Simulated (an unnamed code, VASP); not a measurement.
**SiO2: VASP beside the unnamed code**

Contents of INCAR:

```
AGGAC = 1.0 ; AGGAX = 1.0
ALDAC = 0.0 ; ALDAX = 1.0
ALGO = Normal ; EDIFF = 1E-7
EDIFFG = -0.01 ; ENCUT = 600
GGA = B5 ; GGA_COMPAT = False
IBRION = 2 ; ISIF = 3
ISMEAR = -1 ; LASPH = True
LCHARG = False ; LREAL = False
LWAVE = False ; NELM = 120
NELMIN = 4 ; NSW = 60
PREC = Accurate ; SIGMA = 0.05
```

The input KPOINTS:

```
k-points
0
Gamma
  5 5 3
```

POSCAR

```
SiO2
1.0
    4.9820000000      0.0000000000      0.0000000000
    0.0000000000      4.9820000000      0.0000000000
    0.0000000000      0.0000000000      6.9630000000
Si O
4 8
Direct
    0.7989700000      0.2010300000      0.7500000000
    0.7010300000      0.7010300000      0.5000000000
    0.2010300000      0.7989700000      0.2500000000
    0.2989700000      0.2989700000      0.0000000000
    0.1034700000      0.2398900000      0.8218700000
    0.2601100000      0.6034700000      0.0718700000
    0.8965300000      0.7601100000      0.3218700000
    0.7398900000      0.3965300000      0.5718700000
    0.6034700000      0.2601100000      0.9281300000
    0.7601100000      0.8965300000      0.6781300000
    0.3965300000      0.7398900000      0.4281300000
    0.2398900000      0.1034700000      0.1781300000
```

The input input.yaml:

```yaml
crystal:
  lattice:
    - [4.982, 0.0, 0.0]
    - [0.0, 4.982, 0.0]
    - [0.0, 0.0, 6.963]
  atoms:
    - { symbol: Si, position: [0.79897, 0.20103, 0.75] }
    - { symbol: Si, position: [0.70103, 0.70103, 0.5] }
    - { symbol: Si, position: [0.20103, 0.79897, 0.25] }
    - { symbol: Si, position: [0.29897, 0.29897, 0.0] }
    - { symbol: O, position: [0.10347, 0.23989, 0.82187] }
    - { symbol: O, position: [0.26011, 0.60347, 0.07187] }
    - { symbol: O, position: [0.89653, 0.76011, 0.32187] }
    - { symbol: O, position: [0.73989, 0.39653, 0.57187] }
    - { symbol: O, position: [0.60347, 0.26011, 0.92813] }
    - { symbol: O, position: [0.76011, 0.89653, 0.67813] }
    - { symbol: O, position: [0.39653, 0.73989, 0.42813] }
    - { symbol: O, position: [0.23989, 0.10347, 0.17813] }
hamiltonian:
  xc: blyp
  pseudopotentials: { kind: paw }
kpoints:
  mp_grid: { grid: [5, 5, 3] }
scf:
  occupations: { method: fermi_dirac, width: 0.05 }
output:
  forces: true
  stress: true
  eigenvalues: true
relax:
  f_tol: 0.01
  max_steps: 40
  cell: { stress_tol: 0.05 }
```

Alike in both runs: task relaxation of cell and atoms; functional BLYP; k mesh 5 × 5 × 3; occupations fermi-dirac, width 0.05 eV; no spin polarisation.

|  | VASP | unnamed code |
| --- | --- | --- |
| version | VASP 6.6.1 | unnamed code |
| potentials or method | VASP PAW PBE potentials, release 64 (Si, O) | unnamed-code PAW |
| plane-wave cutoff (eV) | 600 | 420 |
| valence electrons in the cell | 64 | 64 |

The unnamed code gave:

```
gap on the k mesh at the Fermi level, each at its own relaxed structure (eV)  : 5.45
relaxed volume (Å³/atom)                                                      : 16.02
relaxed length of the cell vector where the two differ most in proportion (Å) : 7.233
```

Task: What did VASP give for the same quantities?

Result: gap on the k mesh at the Fermi level, each at its own relaxed structure (eV): 5.43; relaxed volume (Å³/atom): 15.99; relaxed length of the cell vector where the two differ most in proportion (Å): 7.222.

VASP's potentials were made for PBE, not for BLYP.

Noted on the unnamed code's run: odd divisions of the mesh miss points on the zone boundary, where band edges often lie, so the gap on the mesh can be too wide; the plane-wave basis is chosen anew once the cell has moved, so the energies of steps on either side of that aren't comparable.

Time and hardware:

|  | VASP | unnamed code |
| --- | --- | --- |
| wall time | not given | 39 s |
| run on | 1 core | 4 threads |
| processor | virtual AMD Turin | Arm Neoverse V1 |
| launch command | `mpirun -np 1 vasp_std > vasp.out` | `dft run input.yaml --threads 4 --pin off --max-ram 11264MiB --backend cpu --events-out ev --progress --plain --runs-dir out` |

Each time is that of a single run on a shared host, so it is rough. The unnamed code's time covers its whole relaxation, of 12 steps. The unnamed code was a development build.
